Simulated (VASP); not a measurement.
# Ni (Fm-3m) in VASP: a series of runs

Runs on Ni. Level: PBE. Tasks: single point.

Program: VASP 6.6.1. These are calculated values, not measurements. Logs are shortened: lines on timing, memory, paths and dates and some standing lists are left out, and cuts for length are marked.

**1. The cell of the first run**

The structure is cubic, space group Fm-3m (No. 225). Conventional cell: a = 3.372 Å, b = 3.372 Å, c = 3.372 Å, α = 90.00°, β = 90.00°, γ = 90.00°. Within 3.1 Å of Ni (site symmetry m-3m) lie 12 Ni at 2.38 Å.

**2. Single point, PBE, collinear spin, ferromagnetic start (9.58 Å³/atom)**

File INCAR:

```
SYSTEM = Ni
PREC = Accurate
ENCUT = 520
EDIFF = 1E-6
ISMEAR = 0
SIGMA = 0.1
LREAL = .False.
LASPH = .True.
NELM = 150
ALGO = Normal
ISIF = 2
LWAVE = .False.
LCHARG = .True.
ISPIN = 2
MAGMOM = 0.75
LORBIT = 11
LMAXMIX = 4
GGA = PE
LELF = .True.
LVHAR = .True.
NBANDS = 15
```

File KPOINTS:

```
regular mesh
0
Gamma
  20 20 20
  0 0 0
```

File POSCAR:

```
Ni
1.0
    0.0000000000      1.6858494892      1.6858494892
    1.6858494892      0.0000000000      1.6858494892
    1.6858494892      1.6858494892      0.0000000000
Ni
1
Direct
    0.0000000000      0.0000000000      0.0000000000
```

Potentials or basis: VASP PAW PBE potentials, release 64 (Ni).

The run is started by

```
$ cat potpaw_PBE.64/Ni/POTCAR > POTCAR
$ mpirun -np 1 vasp_std > vasp.out
```

OUTCAR:

```text
SYSTEM = Ni
   PREC = Accurate
   ENCUT = 520
   EDIFF = 1E-6
   ISMEAR = 0
   LREAL = .False.
   LASPH = .True.
   NELM = 150
   ISIF = 2
   ISPIN = 2
   LORBIT = 11
   GGA = PE

 ion  position               nearest neighbor table
   1  0.000  0.000  0.000-

  LATTYP: Found a face centered cubic cell.
 ALAT       =     3.3716989784

  Lattice vectors:

 A1 = (   0.0000000000,   1.6858494892,   1.6858494892)
 A2 = (   1.6858494892,   0.0000000000,   1.6858494892)
 A3 = (   1.6858494892,   1.6858494892,   0.0000000000)

Analysis of symmetry for initial positions (statically):
=====================================================================
 Subroutine PRICEL returns:
 Original cell was already a primitive cell.

 Routine SETGRP: Setting up the symmetry group for a
 face centered cubic supercell.

 Subroutine GETGRP returns: Found 48 space group operations
 (whereof 48 operations were pure point group operations)
 out of a pool of 48 trial point group operations.

The static configuration has the point symmetry O_h .

Analysis of symmetry for dynamics (positions and initial velocities):
=====================================================================
 Subroutine PRICEL returns:
 Original cell was already a primitive cell.

 Routine SETGRP: Setting up the symmetry group for a
 face centered cubic supercell.

 Subroutine GETGRP returns: Found 48 space group operations
 (whereof 48 operations were pure point group operations)
 out of a pool of 48 trial point group operations.

The dynamic configuration has the point symmetry O_h .

Analysis of structural, dynamic, and magnetic symmetry:
=====================================================================
 Subroutine PRICEL returns:
 Original cell was already a primitive cell.

 Routine SETGRP: Setting up the symmetry group for a
 face centered cubic supercell.

 Subroutine GETGRP returns: Found 48 space group operations
 (whereof 48 operations were pure point group operations)
 out of a pool of 48 trial point group operations.

The overall configuration has the point symmetry O_h .

 Subroutine INISYM returns: Found 48 space group operations
 (whereof 48 operations are pure point group operations),
 and found     1 'primitive' translations

----------------------------------------------------------------------------------------

                                     Primitive cell

  volume of cell :       9.5827

  direct lattice vectors                    reciprocal lattice vectors
     0.000000000  1.685849489  1.685849489    -0.296586382  0.296586382  0.296586382
     1.685849489  0.000000000  1.685849489     0.296586382 -0.296586382  0.296586382
     1.685849489  1.685849489  0.000000000     0.296586382  0.296586382 -0.296586382

  length of vectors
     2.384151212  2.384151212  2.384151212     0.513702682  0.513702682  0.513702682

  position of ions in fractional coordinates (direct lattice)
     0.000000000  0.000000000  0.000000000

  ion indices of the primitive-cell ions
   primitive index   ion index
                 1           1

----------------------------------------------------------------------------------------

 KPOINTS: regular mesh

Automatic generation of k-mesh.
 Grid dimensions read from file:
 generate k-points for:   20   20   20

 Generating k-lattice:

  Cartesian coordinates                     Fractional coordinates (reciprocal lattice)
    -0.014829319  0.014829319  0.014829319     0.050000000  0.000000000  0.000000000
     0.014829319 -0.014829319  0.014829319     0.000000000  0.050000000  0.000000000
     0.014829319  0.014829319 -0.014829319     0.000000000  0.000000000  0.050000000

  Length of vectors
     0.025685134  0.025685134  0.025685134

  Shift w.r.t. Gamma in fractional coordinates (k-lattice)
     0.000000000  0.000000000  0.000000000

 Subroutine IBZKPT returns following result:
 ===========================================

 Found    256 irreducible k-points:

 Following reciprocal coordinates:
            Coordinates               Weight
  0.000000  0.000000  0.000000      1.000000
  0.050000  0.000000  0.000000      8.000000
  0.100000  0.000000  0.000000      8.000000
  0.150000  0.000000  0.000000      8.000000
  0.200000  0.000000  0.000000      8.000000
  0.250000  0.000000  0.000000      8.000000
[... 16 lines left out ...]
 -0.400000  0.050000  0.000000     24.000000
 -0.350000  0.050000  0.000000     24.000000
 [... further k-points ...]
   k-points           NKPTS =    256   k-points in BZ     NKDIM =    256   number of bands    NBANDS=     15
   number of dos      NEDOS =    301   number of ions     NIONS =      1
   total plane-waves  NPLWV =   5832
   dimension x,y,z NGX =    18 NGY =   18 NGZ =   18
   dimension x,y,z NGXF=    36 NGYF=   36 NGZF=   36
   ions per type =               1
   NGX,Y,Z   is equivalent  to a cutoff of  12.55, 12.55, 12.55 a.u.
   NGXF,Y,Z  is equivalent  to a cutoff of  25.10, 25.10, 25.10 a.u.
 SYSTEM =  Ni
   PREC   = accura    normal or accurate (medium, high low for compatibility)
   ISTART =      0    job   : 0-new  1-cont  2-samecut
   ICHARG =      2    charge: 1-file 2-atom 10-const
   ISPIN  =      2    spin polarized calculation?
   LNONCOLLINEAR =      F non collinear calculations
   LSORBIT =      F    spin-orbit coupling
   LASPH  =      T    aspherical Exc in radial PAW
   ENCUT  =  520.0 eV  38.22 Ry    6.18 a.u.   4.43  4.43  4.43*2*pi/ulx,y,z
   NELM   =    150;   NELMIN=  2; NELMDL= -5     # of ELM steps
   EDIFF  = 0.1E-05   stopping-criterion for ELM
   LREAL  =      F    real-space projection
   EDIFFG = 0.1E-04   stopping-criterion for IOM
   NSW    =      0    number of steps for IOM
   IBRION =     -1    ionic relax: 0-MD 1-quasi-New 2-CG
   NFREE  =      0    steps in history (QN), initial steepest desc. (CG)
   ISIF   =      2    stress and relaxation
   ISYM   =      2    0-nonsym 1-usesym 2-fastsym
   POTIM  = 0.5000    time-step for ionic-motion
   TEBEG  =    0.0;   TEEND  =   0.0 temperature during run
   PSTRESS=    0.0 pullay stress
   NELECT =      10.0000    total number of electrons
   NUPDOWN=      -1.0000    fix difference up-down
   EMIN   =  10.00;   EMAX   =-10.00  energy-range for DOS
   EFERMI =   0.00;   METHOD = LEGACY
   ISMEAR =     0;   SIGMA  =   0.10  broadening in eV -4-tet -1-fermi 0-gaus
   EFERMI_NEDOS =   21; number of points for ismear=-14 and -15
   IALGO  =     38    algorithm
   IMIX   =      4    mixing-type and parameters
     AMIX     =   0.40;   BMIX     =  1.00
     AMIX_MAG =   1.60;   BMIX_MAG =  1.00
  volume/ion in A,a.u.               =       9.58        64.67
  Fermi-wavevector in a.u.,A,eV,Ry     =   1.660527  3.137942 37.516039  2.757351
  Thomas-Fermi vector in A             =   2.747748
   LORBIT       =     11    0 simple, 1 ext, 2 COOP (PROOUT), +10 PAW based schemes
   GGA     = PE    functional components
   LHFCALC =     F    Hartree Fock is set to
   AEXX    =    0.0000 exact exchange contribution
   IVDW    =     0    specifies the selected vdW correction
   LEPSILON=     F    determine dielectric tensor
   LRPA    =     F    only Hartree local field effects (RPA)
 spin polarized calculation
 Gauss-broadening in eV      SIGMA  =   0.10
  energy-cutoff  :      520.00
  volume of cell :        9.58
 maximum number of plane-waves:       271
 NGX is ok and might be reduce to    18

 number of electron      10.0000002 magnetization       0.6090938

 Free energy of the ion-electron system (eV)
  ---------------------------------------------------
  ext. energy  EPLUGINS =         0.00000000
  ---------------------------------------------------
  free energy    TOTEN  =        -5.35202870 eV

  energy without entropy =       -5.34453706  energy(sigma->0) =       -5.34828288

 E-fermi :  11.2996     XC(G=0): -14.0224

 val. band max:       11.2992048394   @ k =  -0.2500   0.1000   0.0000
 cond. band min:      11.3029049026   @ k =   0.3500   0.2000   0.0500
 fundamental gap:      0.0037000631
 Fermi energy:        11.2996381635

 spin component 1

 k-point     1 :       0.0000    0.0000    0.0000
  band No.  band energies     occupation
      1       1.3695      1.00000
      2       8.5209      1.00000
      3       8.5209      1.00000
      4       8.5209      1.00000
      5       9.9217      1.00000
      6       9.9217      1.00000
      7      36.0901      0.00000
      8      40.9654      0.00000
      9      40.9654      0.00000
     10      40.9654      0.00000
     11      44.4398      0.00000
     12      44.4398      0.00000
     13      44.4398      0.00000
     14      46.9975      0.00000
     15      54.9117      0.00000
[... 397 lines left out ...]
 k-point    24 :      -0.3500    0.0500    0.0000
  band No.  band energies     occupation
      1       5.4147      1.00000
      2       8.6046      1.00000
      3       8.6705      1.00000
      4       8.7930      1.00000
      5      10.3359      1.00000
      6      10.7489      1.00000
      7      21.5240      0.00000
      8      34.3472      0.00000
      9      37.2451      0.00000
     10      39.6727      0.00000
     11      41.4078      0.00000
     12      43.3930      0.00000
     13      48.1907      0.00000
     14      55.4439      0.00000
     15      55.6327      0.00000

 [... further k-points ...]

 spin component 2

 k-point     1 :       0.0000    0.0000    0.0000
  band No.  band energies     occupation
      1       1.3467      1.00000
      2       9.2497      1.00000
      3       9.2497      1.00000
      4       9.2497      1.00000
      5      10.4971      1.00000
      6      10.4971      1.00000
      7      35.9543      0.00000
      8      40.9410      0.00000
      9      40.9410      0.00000
     10      40.9410      0.00000
     11      44.5564      0.00000
     12      44.5564      0.00000
     13      44.5564      0.00000
     14      46.8941      0.00000
     15      55.1549      0.00000
[... 397 lines left out ...]
 k-point    24 :      -0.3500    0.0500    0.0000
  band No.  band energies     occupation
      1       5.6450      1.00000
      2       9.1166      1.00000
      3       9.2348      1.00000
      4       9.2827      1.00000
      5      11.0497      0.99980
      6      11.4280      0.03473
      7      21.7884      0.00000
      8      34.2997      0.00000
      9      37.2900      0.00000
     10      39.7812      0.00000
     11      41.4536      0.00000
     12      43.4258      0.00000
     13      48.2768      0.00000
     14      55.5386      0.00000
     15      56.5702      0.00000

 [... further k-points ...]

------------------------ aborting loop because EDIFF is reached ----------------------------------------

  FORCE on cell =-STRESS in cart. coord.  units (eV):
  Direction    XX          YY          ZZ          XY          YZ          ZX
  --------------------------------------------------------------------------------------
  -------------------------------------------------------------------------------------
  Total        2.0538402      2.0538402      2.0538402      0.0000000     -0.0000000     -0.0000000
  in kB      343.3925325    343.3925325    343.3925325      0.0000000     -0.0000000     -0.0000000
  external PRESSURE =     343.3925325 kB  Pullay stress =       0.0000000 kB

 VOLUME and BASIS-vectors are now :
 -----------------------------------------------------------------------------
  energy-cutoff  :      520.00
  volume of cell :        9.58
      direct lattice vectors                 reciprocal lattice vectors
     0.000000000  1.685849489  1.685849489    -0.296586382  0.296586382  0.296586382
     1.685849489  0.000000000  1.685849489     0.296586382 -0.296586382  0.296586382
     1.685849489  1.685849489  0.000000000     0.296586382  0.296586382 -0.296586382

 POSITION                                       TOTAL-FORCE (eV/Angst)
 -----------------------------------------------------------------------------------
      0.00000      0.00000      0.00000         0.000000      0.000000     -0.000000
 -----------------------------------------------------------------------------------
    total drift:                                0.000000     -0.000000      0.000000

  FREE ENERGIE OF THE ION-ELECTRON SYSTEM (eV)
  ---------------------------------------------------
  free  energy   TOTEN  =        -5.3520287029 eV

  energy  without entropy=       -5.3445370639  energy(sigma->0) =       -5.34828288

 total charge

# of ion       s       p       d       tot
------------------------------------------
    1        0.558   0.623   8.387   9.568

 magnetization (x)

# of ion       s       p       d       tot
------------------------------------------
    1       -0.006  -0.026   0.642   0.610
```

Run time: 60 s. Hardware: 1 thread of AMD EPYC 7R13 (Zen 3), shared host; peak memory 0.13 GiB.

Results:

* Free energy: -5.3520 eV
* Pressure: 34.3 GPa
* Net moment: 0.61 μB per cell
* Site moments: Ni +0.61 μB
* Valence electrons inside the program's atomic spheres: Ni 9.57

Caveat: the cell stands under pressure.

(Part 1 of 3 ends here.)
